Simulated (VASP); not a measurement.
# P (P4/mmm) in VASP: a series of runs, part 2 of 2

VASP 6.6.1. Earlier steps stand in the parts before.

## (4) Relaxation of cell and atoms, PBE

This run uses another cell than the first one, of 21.37 Å³/atom.

File INCAR:

```
SYSTEM = P
ALGO     = Normal         ! electronic algorithm
EDIFF    = 1E-6           ! SCF threshold, eV
EDIFFG   = -0.04          ! ionic threshold
ENCUT    = 600            ! plane-wave cutoff, eV
GGA      = PE             ! functional
IBRION   = 2              ! ionic algorithm
ISIF     = 3              ! what is computed and relaxed
ISMEAR   = 0              ! smearing method
LASPH    = .TRUE.         ! aspherical terms in the spheres
LCHARG   = .FALSE.        ! write CHGCAR
LREAL    = .FALSE.        ! projectors in reciprocal space
LWAVE    = .FALSE.        ! write WAVECAR
NELM     = 100            ! most SCF steps
NSW      = 90             ! ionic steps
PREC     = Accurate       ! precision mode
SIGMA    = 0.1            ! smearing width, eV
```

File KPOINTS:

```
k-points
0
G
  6 6 4
  0 0 0
```

File POSCAR:

```
P
1.0
    3.4114973400      0.0000000000      0.0000000000
    0.0000000000      3.4114973400      0.0000000000
    0.0000000000      0.0000000000      5.5081239000
P
3
Direct
    0.0000000000      0.5000000000      0.5000000000
    0.5000000000      0.0000000000      0.5000000000
    0.5000000000      0.5000000000      0.0000000000
```

Potentials or basis: VASP PAW PBE potentials, release 64 (P).

On the command line:

```sh
> cat potpaw_PBE.64/P/POTCAR > POTCAR
> mpirun -np 1 vasp_std > vasp.out
```

OUTCAR:

```text
SYSTEM = P
   EDIFF = 1E-6
   EDIFFG = -0.04
   ENCUT = 600
   GGA = PE
   IBRION = 2
   ISIF = 3
   ISMEAR = 0
   LASPH = .TRUE.
   LREAL = .FALSE.
   NELM = 100
   NSW = 90
   PREC = Accurate

 ion  position               nearest neighbor table
   1  0.000  0.500  0.500-   2 2.41   2 2.41   2 2.41   2 2.41
   2  0.500  0.000  0.500-   1 2.41   1 2.41   1 2.41   1 2.41
   3  0.500  0.500  0.000-

  LATTYP: Found a simple tetragonal cell.
 ALAT       =     3.4114973400
 C/A-ratio  =     1.6145766363

  Lattice vectors:

 A1 = (   3.4114973400,   0.0000000000,   0.0000000000)
 A2 = (   0.0000000000,   3.4114973400,   0.0000000000)
 A3 = (   0.0000000000,   0.0000000000,   5.5081239000)

Analysis of symmetry for initial positions (statically):
=====================================================================
 Subroutine PRICEL returns:
 Original cell was already a primitive cell.

 Routine SETGRP: Setting up the symmetry group for a
 simple tetragonal supercell.

 Subroutine GETGRP returns: Found 16 space group operations
 (whereof 16 operations were pure point group operations)
 out of a pool of 16 trial point group operations.

The static configuration has the point symmetry D_4h.

Analysis of symmetry for dynamics (positions and initial velocities):
=====================================================================
 Subroutine PRICEL returns:
 Original cell was already a primitive cell.

 Routine SETGRP: Setting up the symmetry group for a
 simple tetragonal supercell.

 Subroutine GETGRP returns: Found 16 space group operations
 (whereof 16 operations were pure point group operations)
 out of a pool of 16 trial point group operations.

The dynamic configuration has the point symmetry D_4h.

 Subroutine INISYM returns: Found 16 space group operations
 (whereof 16 operations are pure point group operations),
 and found     1 'primitive' translations

----------------------------------------------------------------------------------------

                                     Primitive cell

  volume of cell :      64.1053

  direct lattice vectors                    reciprocal lattice vectors
     3.411497340  0.000000000  0.000000000     0.293126419  0.000000000  0.000000000
     0.000000000  3.411497340  0.000000000     0.000000000  0.293126419  0.000000000
     0.000000000  0.000000000  5.508123900     0.000000000  0.000000000  0.181550019

  length of vectors
     3.411497340  3.411497340  5.508123900     0.293126419  0.293126419  0.181550019

  position of ions in fractional coordinates (direct lattice)
     0.000000000  0.500000000  0.500000000
     0.500000000  0.000000000  0.500000000
     0.500000000  0.500000000  0.000000000

  ion indices of the primitive-cell ions
   primitive index   ion index
                 1           1
                 2           2
                 3           3

----------------------------------------------------------------------------------------

 KPOINTS: k-points

Automatic generation of k-mesh.
 Grid dimensions read from file:
 generate k-points for:    6    6    4

 Generating k-lattice:

  Cartesian coordinates                     Fractional coordinates (reciprocal lattice)
     0.048854403  0.000000000  0.000000000     0.166666667  0.000000000  0.000000000
     0.000000000  0.048854403  0.000000000     0.000000000  0.166666667  0.000000000
     0.000000000  0.000000000  0.045387505     0.000000000  0.000000000  0.250000000

  Length of vectors
     0.048854403  0.048854403  0.045387505

  Shift w.r.t. Gamma in fractional coordinates (k-lattice)
     0.000000000  0.000000000  0.000000000

 Subroutine IBZKPT returns following result:
 ===========================================

 Found     30 irreducible k-points:

 Following reciprocal coordinates:
            Coordinates               Weight
  0.000000  0.000000  0.000000      1.000000
  0.166667  0.000000  0.000000      4.000000
  0.333333  0.000000  0.000000      4.000000
  0.500000  0.000000  0.000000      2.000000
  0.166667  0.166667  0.000000      4.000000
  0.333333  0.166667  0.000000      8.000000
[... 16 lines left out ...]
  0.333333  0.000000  0.500000      4.000000
  0.500000  0.000000  0.500000      2.000000
 [... further k-points ...]
   k-points           NKPTS =     30   k-points in BZ     NKDIM =     30   number of bands    NBANDS=     11
   number of dos      NEDOS =    301   number of ions     NIONS =      3
   total plane-waves  NPLWV =  37632
   dimension x,y,z NGX =    28 NGY =   28 NGZ =   48
   dimension x,y,z NGXF=    56 NGYF=   56 NGZF=   96
   ions per type =               3
   NGX,Y,Z   is equivalent  to a cutoff of  13.64, 13.64, 14.49 a.u.
   NGXF,Y,Z  is equivalent  to a cutoff of  27.29, 27.29, 28.97 a.u.
 SYSTEM =  P
   PREC   = accura    normal or accurate (medium, high low for compatibility)
   ISTART =      0    job   : 0-new  1-cont  2-samecut
   ICHARG =      2    charge: 1-file 2-atom 10-const
   ISPIN  =      1    spin polarized calculation?
   LNONCOLLINEAR =      F non collinear calculations
   LSORBIT =      F    spin-orbit coupling
   LASPH  =      T    aspherical Exc in radial PAW
   ENCUT  =  600.0 eV  44.10 Ry    6.64 a.u.   6.81  6.81 11.00*2*pi/ulx,y,z
   NELM   =    100;   NELMIN=  2; NELMDL= -5     # of ELM steps
   EDIFF  = 0.1E-05   stopping-criterion for ELM
   LREAL  =      F    real-space projection
   EDIFFG = -.4E-01   stopping-criterion for IOM
   NSW    =     90    number of steps for IOM
   IBRION =      2    ionic relax: 0-MD 1-quasi-New 2-CG
   NFREE  =      1    steps in history (QN), initial steepest desc. (CG)
   ISIF   =      3    stress and relaxation
   ISYM   =      2    0-nonsym 1-usesym 2-fastsym
   POTIM  = 0.5000    time-step for ionic-motion
   TEBEG  =    0.0;   TEEND  =   0.0 temperature during run
   PSTRESS=    0.0 pullay stress
   NELECT =      15.0000    total number of electrons
   NUPDOWN=      -1.0000    fix difference up-down
   EMIN   =  10.00;   EMAX   =-10.00  energy-range for DOS
   EFERMI =   0.00;   METHOD = LEGACY
   ISMEAR =     0;   SIGMA  =   0.10  broadening in eV -4-tet -1-fermi 0-gaus
   EFERMI_NEDOS =   21; number of points for ismear=-14 and -15
   IALGO  =     38    algorithm
   IMIX   =      4    mixing-type and parameters
     AMIX     =   0.40;   BMIX     =  1.00
     AMIX_MAG =   1.60;   BMIX_MAG =  1.00
  volume/ion in A,a.u.               =      21.37       144.20
  Fermi-wavevector in a.u.,A,eV,Ry     =   1.008805  1.906365 13.846486  1.017688
  Thomas-Fermi vector in A             =   2.141695
   LORBIT       =      0    0 simple, 1 ext, 2 COOP (PROOUT), +10 PAW based schemes
   GGA     = PE    functional components
   LHFCALC =     F    Hartree Fock is set to
   AEXX    =    0.0000 exact exchange contribution
   IVDW    =     0    specifies the selected vdW correction
   LEPSILON=     F    determine dielectric tensor
   LRPA    =     F    only Hartree local field effects (RPA)
 conjugate gradient relaxation of ions
 non-spin polarized calculation
 Gauss-broadening in eV      SIGMA  =   0.10
  energy-cutoff  :      600.00
  volume of cell :       64.11
 maximum number of plane-waves:      2188
 NGX is ok and might be reduce to    28

--------------------------------------- Ionic step        1  -------------------------------------------

 number of electron      15.0000004 magnetization

 Free energy of the ion-electron system (eV)
  ---------------------------------------------------
  ext. energy  EPLUGINS =         0.00000000
  ---------------------------------------------------
  free energy    TOTEN  =       -13.15547105 eV

  energy without entropy =      -13.14627495  energy(sigma->0) =      -13.15087300

 E-fermi :   4.8969     XC(G=0):  -9.5488

 val. band max:        4.7788149693   @ k =   0.3333   0.0000   0.0000
 cond. band min:       4.9067787919   @ k =   0.5000   0.1667   0.5000
 fundamental gap:      0.1279638226
 Fermi energy:         4.8968532385

 k-point     1 :       0.0000    0.0000    0.0000
  band No.  band energies     occupation
      1      -9.5996      2.00000
      2      -4.8847      2.00000
      3      -0.8085      2.00000
      4       0.8575      2.00000
      5       1.3106      2.00000
      6       1.3106      2.00000
      7       6.2409      0.00000
      8       6.2409      0.00000
      9       6.9469      0.00000
     10       7.4993      0.00000
     11       7.8105      0.00000
[... 615 lines left out ...]
  energy  without entropy=      -14.3469752052  energy(sigma->0) =      -14.34850993

--------------------------------------- Ionic step        9  -------------------------------------------

 number of electron      14.9999997 magnetization

 Free energy of the ion-electron system (eV)
  ---------------------------------------------------
  ext. energy  EPLUGINS =         0.00000000
  ---------------------------------------------------
  free energy    TOTEN  =       -14.35016292 eV

  energy without entropy =      -14.34709914  energy(sigma->0) =      -14.34863103

 E-fermi :   8.1859     XC(G=0): -10.6537

 val. band max:        8.1673019716   @ k =   0.5000   0.3333   0.0000
 cond. band min:       8.2049938244   @ k =   0.3333   0.3333   0.0000
 fundamental gap:      0.0376918528
 Fermi energy:         8.1859122033

 k-point     1 :       0.0000    0.0000    0.0000
  band No.  band energies     occupation
      1      -7.8369      2.00000
      2       0.5921      2.00000
      3       1.8167      2.00000
      4       2.1667      2.00000
      5       2.8970      2.00000
      6       2.8970      2.00000
      7       8.8645      0.00000
      8      10.1288      0.00000
      9      10.1288      0.00000
     10      10.1889      0.00000
     11      13.4350      0.00000
[... 352 lines left out ...]
  FREE ENERGIE OF THE ION-ELECTRON SYSTEM (eV)
  ---------------------------------------------------
  free  energy   TOTEN  =       -14.3501629186 eV

  energy  without entropy=      -14.3470991383  energy(sigma->0) =      -14.34863103

 reached required accuracy - stopping structural energy minimisation
```

Wall time 3.1 min (1 thread of Intel Xeon 8259CL, shared host); peak memory 0.19 GiB.

What came out:

```yaml
Free_energy: -14.3502 eV
Relaxed_volume: 16.41 Å³/atom
Relaxed_cell: a = 3.547 Å, b = 3.547 Å, c = 3.913 Å, α = 90.00°, β = 90.00°, γ = 90.00°
Space_group_after_relaxing_to_0.1_Å: P4/mmm (No. 123)
Energy_gained_by_relaxing: 398.2 meV/atom
Ionic_steps: 9
Pressure_after_relaxing: -0.1 GPa
Band_gap_on_the_k_mesh: zero (an odd number of electrons rules out a gap without spin polarisation)
```

The path:
```csv
step,energy change (eV),largest force (eV/Å),pressure (GPa),volume (Å³)
1,0.0000,0.0000,-10.56,64.11
2,-0.6147,0.0000,-1.04,51.87
3,-0.6315,0.0000,1.60,50.19
4,-0.8670,0.0000,2.19,49.15
5,-1.1335,0.0000,5.73,46.35
6,-1.1191,0.0000,6.94,45.85
7,-1.1703,0.0000,-3.43,51.48
8,-1.1946,0.0000,-0.32,49.35
9,-1.1947,0.0000,-0.11,49.22
```

Final structure:
```xyz
3
Lattice="3.5469 0.0000 0.0000 0.0000 3.5469 0.0000 0.0000 0.0000 3.9127" Properties=species:S:1:pos:R:3 pbc="T T T"
P     0.0000    1.7734    1.9563
P     1.7734    0.0000    1.9563
P     1.7734    1.7734    0.0000
```

Caveat: the volume moved by over 15 % at a fixed basis, so the end points are rough; an odd number of electrons without spin polarisation forces a metal; a magnetic or distorted state may lie lower.

## (5) Relaxation of cell and atoms, PBE

File INCAR:

```
PREC = Accurate
ENCUT = 600
EDIFF = 1E-6
ISMEAR = 0
SIGMA = 0.1
LREAL = F
LASPH = T
NELM = 60
ALGO = Normal
ISIF = 3
LWAVE = F
LCHARG = F
GGA = PE
IBRION = 2
NSW = 100
EDIFFG = -0.01
```

File KPOINTS:

```
regular mesh
0
Gamma
  14 14 12
```

File POSCAR:

```
P
1.0
    3.5652678213      0.0000000000      0.0000000000
    0.0000000000      3.5652678213      0.0000000000
    0.0000000000      0.0000000000      3.8803104128
P
3
Direct
    0.0000000000      0.5000000000      0.5000000000
    0.5000000000      0.0000000000      0.5000000000
    0.5000000000      0.5000000000      0.0000000000
```

Potentials or basis: VASP PAW PBE potentials, release 64 (P).

On the command line:

```sh
> cat potpaw_PBE.64/P/POTCAR > POTCAR
> mpirun -np 1 vasp_std > vasp.out
```

OUTCAR:

```text
PREC = Accurate
   ENCUT = 600
   EDIFF = 1E-6
   ISMEAR = 0
   LREAL = F
   LASPH = T
   NELM = 60
   ISIF = 3
   GGA = PE
   IBRION = 2
   NSW = 100
   EDIFFG = -0.01

 ion  position               nearest neighbor table
   1  0.000  0.500  0.500-   2 2.52   2 2.52   2 2.52   2 2.52   3 2.63   3 2.63   3 2.63   3 2.63

   2  0.500  0.000  0.500-   1 2.52   1 2.52   1 2.52   1 2.52   3 2.63   3 2.63   3 2.63   3 2.63

   3  0.500  0.500  0.000-   1 2.63   2 2.63   1 2.63   2 2.63   2 2.63   2 2.63   1 2.63   1 2.63

  LATTYP: Found a simple tetragonal cell.
 ALAT       =     3.5652678213
 C/A-ratio  =     1.0883643550

  Lattice vectors:

 A1 = (   3.5652678213,   0.0000000000,   0.0000000000)
 A2 = (   0.0000000000,   3.5652678213,   0.0000000000)
 A3 = (   0.0000000000,   0.0000000000,   3.8803104128)

[... 381 lines left out ...]
      1      -7.7373      2.00000
      2       1.5916      2.00000
      3       1.6570      2.00000
      4       2.6229      2.00000
      5       2.6730      2.00000
      6       2.6730      2.00000
      7       8.9057      0.00000
      8      10.4090      0.00000
      9      10.4120      0.00000
     10      10.4120      0.00000
     11      13.8450      0.00000
[... 309 lines left out ...]
 k-point    24 :       0.3571    0.2143    0.0000
  band No.  band energies     occupation
      1      -6.1544      2.00000
      2      -2.7258      2.00000
      3      -0.1622      2.00000
      4       4.0201      2.00000
      5       4.2721      2.00000
      6       4.9836      2.00000
      7       7.5505      2.00000
      8       8.4140      0.56404
      9       9.3286      0.00000
     10      10.1535      0.00000
     11      10.9654      0.00000

 [... further k-points ...]

------------------------ aborting loop because EDIFF is reached ----------------------------------------

  FORCE on cell =-STRESS in cart. coord.  units (eV):
  Direction    XX          YY          ZZ          XY          YZ          ZX
  --------------------------------------------------------------------------------------
  -------------------------------------------------------------------------------------
  Total       -0.0089088     -0.0089088     -0.0133041      0.0000000      0.0000000      0.0000000
  in kB       -0.2942361     -0.2942361     -0.4394034      0.0000000      0.0000000      0.0000000
  external PRESSURE =      -0.3426252 kB  Pullay stress =       0.0000000 kB
[... 18 lines left out ...]
  FREE ENERGIE OF THE ION-ELECTRON SYSTEM (eV)
  ---------------------------------------------------
  free  energy   TOTEN  =       -14.4727956760 eV

  energy  without entropy=      -14.4666844034  energy(sigma->0) =      -14.46974004

 reached required accuracy - stopping structural energy minimisation
```

It took 10 min on 1 thread of Intel Xeon 8259CL, shared host; peak memory 0.26 GiB.

What came out:

```yaml
Free_energy: -14.4728 eV
Relaxed_volume: 16.17 Å³/atom
Relaxed_cell: a = 3.642 Å, b = 3.642 Å, c = 3.656 Å, α = 90.00°, β = 90.00°, γ = 90.00°
Space_group_after_relaxing_to_0.1_Å: Pm-3m (No. 221)
Energy_gained_by_relaxing: 14.4 meV/atom
Ionic_steps: 6
Pressure_after_relaxing: 0.0 GPa
Band_gap_on_the_k_mesh: zero (an odd number of electrons rules out a gap without spin polarisation)
```

The path:
```csv
step,energy change (eV),largest force (eV/Å),pressure (GPa),volume (Å³)
1,0.0000,0.0000,-1.26,49.32
2,-0.0205,0.0000,0.23,48.40
3,-0.0273,0.0000,1.65,47.61
4,-0.0411,0.0000,0.52,48.20
5,-0.0431,0.0000,-0.09,48.54
6,-0.0431,0.0000,-0.03,48.51
```

Final structure:
```yaml
crystal:
  lattice:
    - [3.64240, 0.00000, 0.00000]
    - [0.00000, 3.64240, 0.00000]
    - [0.00000, 0.00000, 3.65644]
  atoms:
    - { symbol: P, position: [0.00000, 0.50000, 0.50000] }
    - { symbol: P, position: [0.50000, 0.00000, 0.50000] }
    - { symbol: P, position: [0.50000, 0.50000, 0.00000] }
```

Caveat: an odd number of electrons without spin polarisation forces a metal; a magnetic or distorted state may lie lower.

## (6) Summary

```csv
task,cell,k mesh,cutoff (eV),gap on the mesh (eV),pressure (GPa),relaxed volume (Å³/atom)
single point,"a = 3.565, b = 3.565, c = 3.880 Å, 3 atoms",6 × 6 × 4,520,none,-0.1,-
single point,"a = 3.411, b = 3.411, c = 5.508 Å, 3 atoms",6 × 6 × 4,520,none,-10.6,-
relaxation of cell and atoms,"relaxed from a = 3.411, b = 3.411, c = 5.508 Å, 3 atoms",6 × 6 × 4,600,none,-0.1,16.41
relaxation of cell and atoms,"relaxed from a = 3.565, b = 3.565, c = 3.880 Å, 3 atoms",14 × 14 × 12,600,none,0.0,16.17
```

Alike in all rows: level PBE; potentials or basis VASP PAW PBE potentials, release 64 (P); no spin polarisation; smearing gaussian 0.1 eV.

Caveats: some runs use coarse meshes; an odd number of electrons without spin polarisation forces a metal; a magnetic or distorted state may lie lower; the stress differs along the axes, from -15 to -9 GPa (at least some runs); the volume moved by over 15 % at a fixed basis, so the end points are rough (at least some runs).

Absolute energies hang on the potentials; compare differences alone.

The gap in the log of VASP goes by the Fermi energy; the results here count the filled bands.